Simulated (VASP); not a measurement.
# SiW16S36 (a cell with a defect) in VASP: a series of runs

Runs on SiW16S36 (a cell with a defect). Level: PBE. Tasks: single point.

All numbers are computed with VASP 6.6.1; they aren't measurements. Logs are shortened: lines on timing, memory, paths and dates and some standing lists are left out, and cuts for length are marked.

## (1) The cell of the first run

The cell holds a defect, 53 atoms: a = 9.381 Å, b = 9.381 Å, c = 12.165 Å, α = 90.00°, β = 90.00°, γ = 120.00°.

## (2) Single point, PBE

File INCAR:

```
PREC     = Accurate       # precision mode
ENCUT    = 400            # plane-wave cutoff, eV
EDIFF    = 1E-6           # SCF threshold, eV
ISMEAR   = -1             # smearing method
SIGMA    = 0.01           # smearing width, eV
LREAL    = Auto         
LASPH    = True           # aspherical terms in the spheres
NELM     = 120            # most SCF steps
ALGO     = Normal         # electronic algorithm
ISIF     = 2              # what is computed and relaxed
LWAVE    = False          # write WAVECAR
LCHARG   = False          # write CHGCAR
GGA      = PE             # functional
NBANDS   = 254            # bands
NELECT   = 448.0        
GGA_COMPAT= False
```

File KPOINTS:

```
Automatic mesh
0
Gamma
  1 1 1
  0.25 0.25 0.25
```

File POSCAR:

```
SiW16S36
1.0
    9.3812494600     -0.0000000900      0.0000000000
   -4.6906246600      8.1244004000      0.0000000000
    0.0000000000      0.0000000000     12.1647637100
W Si S
16 1 36
Direct
    0.1111828887      0.2205530158      0.2500431634
    0.1105556160      0.5528553233      0.2497538031
    0.2065827358      0.4519010435      0.7438848970
    0.1104555937      0.8860658825      0.2496693789
    0.2182005610      0.7721156899      0.7499898245
    0.4439709389      0.2199231884      0.2494244913
    0.5515256752      0.1019309745      0.7541670532
    0.4437150539      0.5530467258      0.2497195237
    0.4439940668      0.8857963278      0.2499810167
    0.5547860262      0.7784890870      0.7465372297
    0.7788460390      0.2208729238      0.2498341170
    0.8916764787      0.1140064540      0.7450102785
    0.7787009841      0.5538838374      0.2496177544
    0.8945816817      0.4512505416      0.7492697941
    0.7780039113      0.8865285702      0.2499105673
    0.8971308945      0.7762328012      0.7472904708
    0.3927305675      0.3310849913      0.7696446247
    0.1075121434      0.2276609865      0.6149843251
    0.2209076325      0.1089321028      0.1187045663
    0.1181107279      0.2199042296      0.8685649185
    0.2216044892      0.1089549968      0.3810092913
    0.1067360205      0.5610447276      0.6092140527
    0.2211998948      0.4423767716      0.1177551849
    0.1088358176      0.5547913431      0.8865115063
    0.2218170847      0.4430451286      0.3819801281
    0.1193949263      0.8989968061      0.6238345586
    0.2213024112      0.7755619750      0.1181566724
    0.1151437644      0.8910790525      0.8776954698
    0.2213840636      0.7758173785      0.3814725966
    0.4386956161      0.2222160345      0.6329522861
    0.5555570478      0.1088917343      0.1191362228
    0.4506896217      0.2112747964      0.8942341388
    0.5551668691      0.1094186655      0.3805399850
    0.4428808369      0.5520609299      0.6228356079
    0.5556306498      0.4429684497      0.1184896011
    0.4453717284      0.5520779158      0.8726217174
    0.5553549220      0.4427971140      0.3805688389
    0.4416124755      0.8883912270      0.6183141062
    0.5553364676      0.7756467850      0.1187333379
    0.4415322030      0.8796422736      0.8818703146
    0.5548752589      0.7750974521      0.3813580034
    0.7719517892      0.2245675963      0.6214980562
    0.8890871421      0.1093460485      0.1182355888
    0.7819640248      0.2239943849      0.8774232903
    0.8887165496      0.1094222387      0.3813937624
    0.7722225072      0.5526383300      0.6221111384
    0.8884455793      0.4426953255      0.1175460563
    0.7741404429      0.5529424756      0.8763728794
    0.8885538301      0.4431576366      0.3816031376
    0.7801268619      0.8879820928      0.6181046487
    0.8887646240      0.7760353712      0.1175523039
    0.7829321237      0.8886621431      0.8747263205
    0.8887133571      0.7757068546      0.3819067193
```

Potentials or basis: VASP PAW PBE potentials, release 64 (W_sv, Si, S).

On the command line:

```bash
$ cat potpaw_PBE.64/W_sv/POTCAR potpaw_PBE.64/Si/POTCAR potpaw_PBE.64/S/POTCAR > POTCAR
$ mpirun -np 1 vasp_std > vasp.out
```

OUTCAR:

```text
PREC = Accurate
   ENCUT = 400
   EDIFF = 1E-6
   ISMEAR = -1
   LREAL = Auto
   LASPH = True
   NELM = 120
   ISIF = 2
   GGA = PE
   NELECT = 448.0

 ion  position               nearest neighbor table
   1  0.111  0.221  0.250-  19 2.41  21 2.41  45 2.41  43 2.41  23 2.42  25 2.42  11 3.12   8 3.12
                             2 3.12   6 3.12  15 3.13   4 3.13
   2  0.111  0.553  0.250-  23 2.41  25 2.41  49 2.41  27 2.42  47 2.42  29 2.42  11 3.11  13 3.12
                             1 3.12   8 3.12   9 3.13   4 3.13
   3  0.207  0.452  0.744-  22 2.36  24 2.38  18 2.41  34 2.43  20 2.43  36 2.50  17 2.53  14 2.92
                             5 2.95  12 3.07  10 3.17
   4  0.110  0.886  0.250-  27 2.41  29 2.41  19 2.41  51 2.41  21 2.41  53 2.42  13 3.11  15 3.12
                             2 3.13   9 3.13   6 3.13   1 3.13
   5  0.218  0.772  0.750-  28 2.38  26 2.39  38 2.42  40 2.42  24 2.42  22 2.42   3 2.95  14 3.02
                            16 3.03   7 3.11  10 3.13
   6  0.444  0.220  0.249-  31 2.40  33 2.41  19 2.41  35 2.41  37 2.41  21 2.41   1 3.12   8 3.13
                             4 3.13   9 3.13  13 3.14  11 3.14
   7  0.552  0.102  0.754-  40 2.38  38 2.40  44 2.40  30 2.40  32 2.41  42 2.41  10 3.05   5 3.11
                            12 3.14  17 3.17  14 3.25
   8  0.444  0.553  0.250-  37 2.40  35 2.41  39 2.41  41 2.41  25 2.42  23 2.42   1 3.12   9 3.12
                             2 3.12   6 3.13  15 3.13  13 3.14
   9  0.444  0.886  0.250-  39 2.41  41 2.41  31 2.41  33 2.41  29 2.41  27 2.42   8 3.12   2 3.13
                            15 3.13   4 3.13   6 3.13  11 3.14
  10  0.555  0.778  0.747-  34 2.38  38 2.39  36 2.40  40 2.40  50 2.41  52 2.42   7 3.05   5 3.13
                            12 3.15   3 3.17  16 3.22
  11  0.779  0.221  0.250-  45 2.41  43 2.41  31 2.41  33 2.41  49 2.41  47 2.42   2 3.11   1 3.12
                            13 3.12  15 3.13   6 3.14   9 3.14
  12  0.892  0.114  0.745-  18 2.36  20 2.38  50 2.40  42 2.40  44 2.40  52 2.42   3 3.07   7 3.14
                            14 3.15  10 3.15  16 3.19
  13  0.779  0.554  0.250-  49 2.41  47 2.41  35 2.41  37 2.41  53 2.42  51 2.42   4 3.11   2 3.12
                            15 3.12  11 3.12   6 3.14   8 3.14
  14  0.895  0.451  0.749-  48 2.38  46 2.39  42 2.41  24 2.41  44 2.42  22 2.42   3 2.92   5 3.02
                            16 3.04  12 3.15   7 3.25
  15  0.778  0.887  0.250-  53 2.41  39 2.41  51 2.41  45 2.42  43 2.42  41 2.42   4 3.12  13 3.12
                             1 3.13   9 3.13   8 3.13  11 3.13
  16  0.897  0.776  0.747-  26 2.35  46 2.37  28 2.38  48 2.40  52 2.41  50 2.43   5 3.03  14 3.04
                            12 3.19  10 3.22
  17  0.393  0.331  0.770-  30 2.11  32 2.11  36 2.26   3 2.53  20 2.55  34 2.59   7 3.17
  18  0.108  0.228  0.615-  12 2.36   3 2.41
  19  0.221  0.109  0.119-   1 2.41   6 2.41   4 2.41
  20  0.118  0.220  0.869-  12 2.38   3 2.43  17 2.55
  21  0.222  0.109  0.381-   1 2.41   6 2.41   4 2.41
  22  0.107  0.561  0.609-   3 2.36  14 2.42   5 2.42
  23  0.221  0.442  0.118-   2 2.41   1 2.42   8 2.42
  24  0.109  0.555  0.887-   3 2.38  14 2.41   5 2.42
  25  0.222  0.443  0.382-   2 2.41   8 2.42   1 2.42
  26  0.119  0.899  0.624-  16 2.35   5 2.39
  27  0.221  0.776  0.118-   4 2.41   2 2.42   9 2.42
  28  0.115  0.891  0.878-  16 2.38   5 2.38
  29  0.221  0.776  0.381-   4 2.41   9 2.41   2 2.42
  30  0.439  0.222  0.633-  17 2.11   7 2.40
  31  0.556  0.109  0.119-   6 2.40   9 2.41  11 2.41
  32  0.451  0.211  0.894-  17 2.11   7 2.41
  33  0.555  0.109  0.381-   6 2.41   9 2.41  11 2.41
  34  0.443  0.552  0.623-  10 2.38   3 2.43  17 2.59
[... 5 lines left out ...]
  40  0.442  0.880  0.882-   7 2.38  10 2.40   5 2.42
  41  0.555  0.775  0.381-   9 2.41   8 2.41  15 2.42
  42  0.772  0.225  0.621-  12 2.40  14 2.41   7 2.41
  43  0.889  0.109  0.118-  11 2.41   1 2.41  15 2.42
  44  0.782  0.224  0.877-   7 2.40  12 2.40  14 2.42
  45  0.889  0.109  0.381-  11 2.41   1 2.41  15 2.42
[... 45 lines left out ...]
   TEBEG  =    0.0;   TEEND  =   0.0 temperature during run
   PSTRESS=    0.0 pullay stress
   NELECT =     448.0000    total number of electrons
   NUPDOWN=      -1.0000    fix difference up-down
   EMIN   =  10.00;   EMAX   =-10.00  energy-range for DOS
   EFERMI =   0.00;   METHOD = LEGACY
   ISMEAR =    -1;   SIGMA  =   0.01  broadening in eV -4-tet -1-fermi 0-gaus
   EFERMI_NEDOS =   21; number of points for ismear=-14 and -15
   IALGO  =     38    algorithm
   IMIX   =      4    mixing-type and parameters
     AMIX     =   0.40;   BMIX     =  1.00
     AMIX_MAG =   1.60;   BMIX_MAG =  1.00
  volume/ion in A,a.u.               =      17.49       118.05
  Fermi-wavevector in a.u.,A,eV,Ry     =   1.284642  2.427622 22.453780  1.650306
  Thomas-Fermi vector in A             =   2.416824
   LORBIT       =      0    0 simple, 1 ext, 2 COOP (PROOUT), +10 PAW based schemes
   GGA     = PE    functional components
   LHFCALC =     F    Hartree Fock is set to
   AEXX    =    0.0000 exact exchange contribution
   IVDW    =     0    specifies the selected vdW correction
   LEPSILON=     F    determine dielectric tensor
   LRPA    =     F    only Hartree local field effects (RPA)
 non-spin polarized calculation
  energy-cutoff  :      400.00
  volume of cell :      927.16
 maximum number of plane-waves:     16845
 NGX is ok and might be reduce to    64
   NGX = 31   NGY = 31   NGZ = 39

 number of electron     448.0000018 magnetization

 Free energy of the ion-electron system (eV)
  ---------------------------------------------------
  ext. energy  EPLUGINS =         0.00000000
  ---------------------------------------------------
  free energy    TOTEN  =      -363.19251215 eV

  energy without entropy =     -363.18786284  energy(sigma->0) =     -363.19018749

 E-fermi :   8.1206     XC(G=0): -11.0553

 val. band max:        8.1025512959   @ k =   0.5000  -0.2500   0.2500
 cond. band min:       8.1369706880   @ k =   0.5000  -0.2500   0.2500
 fundamental gap:      0.0344193921
 Fermi energy:         8.1206121335

 k-point     1 :       0.2500    0.2500    0.2500
  band No.  band energies     occupation
      1     -67.6049      2.00000
      2     -67.5860      2.00000
      3     -67.5815      2.00000
      4     -67.5721      2.00000
      5     -67.5714      2.00000
      6     -67.5637      2.00000
[... 1423 lines left out ...]
    235       9.1216      0.00000
    236       9.1558      0.00000
 [bands above 236 left out]

------------------------ aborting loop because EDIFF is reached ----------------------------------------

  FORCE on cell =-STRESS in cart. coord.  units (eV):
  Direction    XX          YY          ZZ          XY          YZ          ZX
  --------------------------------------------------------------------------------------
  -------------------------------------------------------------------------------------
  Total       89.0471785     85.4695782     65.4508799     -5.9699491     -0.5666795      0.7655095
  in kB      153.8774805    147.6952284    113.1020283    -10.3163373     -0.9792473      1.3228345
  external PRESSURE =     138.2249124 kB  Pullay stress =       0.0000000 kB

 VOLUME and BASIS-vectors are now :
 -----------------------------------------------------------------------------
  energy-cutoff  :      400.00
  volume of cell :      927.16
      direct lattice vectors                 reciprocal lattice vectors
     9.381249460 -0.000000090  0.000000000     0.106595610  0.061543003  0.000000000
    -4.690624660  8.124400400  0.000000000     0.000000001  0.123086007  0.000000000
     0.000000000  0.000000000 12.164763710     0.000000000  0.000000000  0.082204638

 POSITION                                       TOTAL-FORCE (eV/Angst)
 -----------------------------------------------------------------------------------
      0.00850      1.79186      3.04172        -0.140239      0.031132      0.007972
     -1.55609      4.49162      3.03820        -0.078045      0.130084     -0.001699
     -0.18169      3.67142      9.04918         0.701986     -0.253610      0.050418
     -3.11999      7.19875      3.03717        -0.046578      0.077694      0.021259
     -1.57471      6.27298      9.12345         0.173700      0.156191      0.016640
      3.13342      1.78674      3.03419        -0.108288      0.089726     -0.005022
[... 45 lines left out ...]
      3.17650      7.21985     10.64084        -0.082255      0.024600      0.016329
      4.69869      6.30215      4.64580         0.065831     -0.038292      0.013626
 -----------------------------------------------------------------------------------
    total drift:                                0.001801      0.003869      0.010098

  FREE ENERGIE OF THE ION-ELECTRON SYSTEM (eV)
  ---------------------------------------------------
  free  energy   TOTEN  =      -363.1925121504 eV

  energy  without entropy=     -363.1878628376  energy(sigma->0) =     -363.19018749
```

Run time: 40 min. Hardware: 1 thread of Intel Xeon Platinum 8375C at 2.90GHz (Ice Lake), shared host; peak memory 1 GiB.

What came out:

| Property | Result |
| --- | --- |
| Free energy | -363.1925 eV |
| Largest force | 0.748 eV/Å |

Forces on the atoms (eV/Å):
```
W   -0.140  0.031  0.008
W   -0.078  0.130 -0.002
W    0.702 -0.254  0.050
W   -0.047  0.078  0.021
W    0.174  0.156  0.017
W   -0.108  0.090 -0.005
W    0.194 -0.061 -0.095
W   -0.083  0.102  0.008
W   -0.089  0.052 -0.002
W   -0.043 -0.011  0.005
W   -0.104  0.005 -0.018
W    0.088  0.137  0.009
W   -0.126  0.016 -0.018
W   -0.211 -0.132  0.015
W   -0.124  0.057 -0.010
W    0.083 -0.137 -0.095
Si  -0.293  0.040  0.006
S   -0.209  0.084  0.013
S    0.079 -0.031 -0.011
S   -0.202  0.028 -0.034
S    0.048 -0.028 -0.004
S   -0.118  0.074  0.182
S    0.070 -0.038  0.046
S   -0.071  0.067 -0.237
S    0.048 -0.063 -0.046
S   -0.063 -0.088 -0.008
S    0.049  0.001 -0.002
S    0.026 -0.152 -0.035
S    0.030 -0.008 -0.022
S    0.135 -0.089  0.041
S    0.045 -0.028 -0.026
S    0.120 -0.032  0.038
S    0.047 -0.023  0.040
S   -0.093  0.094  0.010
S    0.042 -0.039  0.009
S   -0.093  0.097  0.070
S    0.077 -0.046  0.026
S   -0.094  0.045  0.002
S    0.053 -0.023 -0.026
S   -0.038  0.043  0.049
S    0.045  0.001 -0.009
S   -0.083 -0.025 -0.018
S    0.033 -0.027  0.029
S   -0.026 -0.013  0.080
S    0.053 -0.016  0.010
S    0.076  0.084  0.021
S    0.021 -0.018  0.033
S    0.150  0.002 -0.095
S    0.010 -0.052  0.002
S    0.006 -0.020 -0.045
S    0.049 -0.042 -0.005
S   -0.082  0.025  0.016
S    0.066 -0.038  0.014
```

Levels at points of the mesh, in eV from the Fermi level:
```csv
k point,band 220,band 221,band 222,band 223,band 224,band 225,band 226,band 227,band 228,band 229
"(0.25, 0.25, 0.25)",-0.88,-0.72,-0.47,-0.27,-0.08,0.21,0.23,0.41,0.45,0.49
```

Caveat: the cell carries a net charge on a neutralising background, which shifts energy and pressure; the cell is charged against a uniform background, so pressure and absolute levels hang on convention; spin-orbit coupling is left out, which moves the levels of the heavy elements.

## (3) Single point, PBE

File INCAR:

```
  PREC = Accurate
  ENCUT = 400
  EDIFF = 1E-6
  ISMEAR = -1
  SIGMA = 0.01
  LREAL = Auto
  LASPH = T
  NELM = 120
  ALGO = Normal
  ISIF = 2
  LWAVE = F
  LCHARG = F
  GGA = PE
  NBANDS = 254
  NELECT = 448.0
  GGA_COMPAT = F
```

KPOINTS is that of step 2.

File POSCAR:

```
SiW16S36
1.0
    9.3812494600     -0.0000000900      0.0000000000
   -4.6906246600      8.1244004000      0.0000000000
    0.0000000000      0.0000000000     12.1647637100
W Si S
16 1 36
Direct
    0.1122720477      0.2218438188      0.2501042414
    0.1118831695      0.5542502570      0.2498639573
    0.2050163980      0.4464004529      0.7463840003
    0.1117440179      0.8875482073      0.2498178405
    0.2135265019      0.7683546738      0.7498846848
    0.4450936888      0.2210502870      0.2495334946
    0.5484341696      0.1002375571      0.7537393425
    0.4449059337      0.5542154274      0.2496954378
    0.4451577299      0.8873917686      0.2500223656
    0.5551297719      0.7824215618      0.7485097300
    0.7795412366      0.2215640517      0.2500004170
    0.8900090338      0.1114616508      0.7456640520
    0.7792075639      0.5550046586      0.2497839722
    0.8962662957      0.4499692163      0.7469226872
    0.7792156140      0.8881290575      0.2500260648
    0.8974416308      0.7824882782      0.7451145140
    0.5103442021      0.4002800066      0.7676903738
    0.1090346163      0.2285603760      0.6157778465
    0.2219677984      0.1102587238      0.1186762057
    0.1180154584      0.2218722517      0.8685501216
    0.2229710341      0.1105325902      0.3811632606
    0.1077025960      0.5589150936      0.6090983908
    0.2221665009      0.4433442276      0.1178116595
    0.1051205709      0.5534830619      0.8869450535
    0.2229522219      0.4442656494      0.3821100114
    0.1204907030      0.8991698650      0.6239359992
    0.2225266169      0.7767706796      0.1183716375
    0.1089831239      0.8859909231      0.8776060312
    0.2223890573      0.7770308834      0.3814896952
    0.4395846813      0.2236912203      0.6346822005
    0.5564622460      0.1103563347      0.1187878396
    0.4441151729      0.2108299635      0.8908048901
    0.5561844028      0.1108058448      0.3809317723
    0.4435710501      0.5494966792      0.6292927000
    0.5563472484      0.4435151978      0.1183254385
    0.4364340462      0.5510998743      0.8735309007
    0.5561367365      0.4436872720      0.3808165214
    0.4385736236      0.8866523909      0.6185807780
    0.5565317225      0.7770717517      0.1187990194
    0.4385343160      0.8804396247      0.8830852992
    0.5559890960      0.7765800231      0.3811357220
    0.7706989957      0.2221078456      0.6221420473
    0.8903150213      0.1107543986      0.1181517401
    0.7798798340      0.2229842180      0.8757524810
    0.8903787620      0.1110773763      0.3816367593
    0.7708372309      0.5530351593      0.6216394482
    0.8893895413      0.4437162009      0.1181967060
    0.7575958013      0.5456322744      0.8672540011
    0.8893827560      0.4443588329      0.3815074514
    0.7774141164      0.8896609859      0.6168160088
    0.8898801266      0.7774982484      0.1181545350
    0.7817847825      0.8906918313      0.8764426712
    0.8898409132      0.7771921335      0.3818361878
```

Potentials or basis: VASP PAW PBE potentials, release 64 (W_sv, Si, S).

On the command line:

```bash
$ cat potpaw_PBE.64/W_sv/POTCAR potpaw_PBE.64/Si/POTCAR potpaw_PBE.64/S/POTCAR > POTCAR
$ mpirun -np 1 vasp_std > vasp.out
```

It took 48 min on 1 thread of Intel Xeon Platinum 8375C at 2.90GHz (Ice Lake), shared host; peak memory 1 GiB.

Results (log left out):

| Property | Result |
| --- | --- |
| Free energy | -363.6802 eV |
| Largest force | 0.843 eV/Å |

Forces on the atoms (eV/Å):
```
W   -0.124  0.038  0.013
W   -0.094  0.088  0.000
W   -0.091 -0.222  0.106
W   -0.088  0.073  0.017
W    0.084  0.274 -0.018
W   -0.094  0.074 -0.008
W    0.149 -0.014  0.000
W   -0.086  0.065  0.001
W   -0.109  0.096 -0.008
W    0.153 -0.198  0.081
W   -0.128  0.013 -0.034
W    0.098  0.087 -0.004
W   -0.140  0.048 -0.004
W    0.086 -0.440 -0.086
W   -0.106  0.056 -0.009
W   -0.015 -0.096  0.040
Si   0.717  0.442 -0.013
S   -0.086  0.064  0.056
S    0.076 -0.030 -0.012
S   -0.085  0.111 -0.087
S    0.035 -0.034  0.005
S   -0.073  0.031  0.103
S    0.061 -0.017  0.038
S   -0.104 -0.010 -0.098
S    0.052 -0.062 -0.058
S   -0.035  0.029 -0.007
S    0.027 -0.017  0.004
S   -0.043 -0.060 -0.029
S    0.043 -0.020 -0.015
S    0.037  0.049  0.071
S    0.057 -0.009 -0.005
S    0.021  0.022  0.002
S    0.052 -0.029  0.022
S    0.003  0.029  0.090
S    0.032 -0.034 -0.004
S   -0.129  0.048  0.003
S    0.073 -0.049  0.042
S   -0.069  0.044  0.042
S    0.053 -0.030 -0.009
S   -0.062  0.057 -0.054
S    0.047 -0.018 -0.001
S   -0.077 -0.029 -0.117
S    0.028 -0.028  0.035
S   -0.018  0.001  0.123
S    0.037 -0.036  0.008
S   -0.023 -0.039 -0.033
S    0.032 -0.026  0.019
S   -0.195 -0.148 -0.189
S    0.039 -0.057  0.009
S   -0.039  0.003  0.001
S    0.046 -0.040 -0.020
S   -0.084 -0.003 -0.010
S    0.060 -0.046  0.003
```

Levels at points of the mesh, in eV from the Fermi level:
| k point | band 222 | band 223 | band 224 | band 225 | band 226 | band 227 |
| --- | --- | --- | --- | --- | --- | --- |
| (0.25, 0.25, 0.25) | -0.51 | -0.44 | -0.14 | 0.21 | 0.38 | 0.41 |

Caveat: the cell carries a net charge on a neutralising background, which shifts energy and pressure; the cell is charged against a uniform background, so pressure and absolute levels hang on convention; spin-orbit coupling is left out, which moves the levels of the heavy elements.
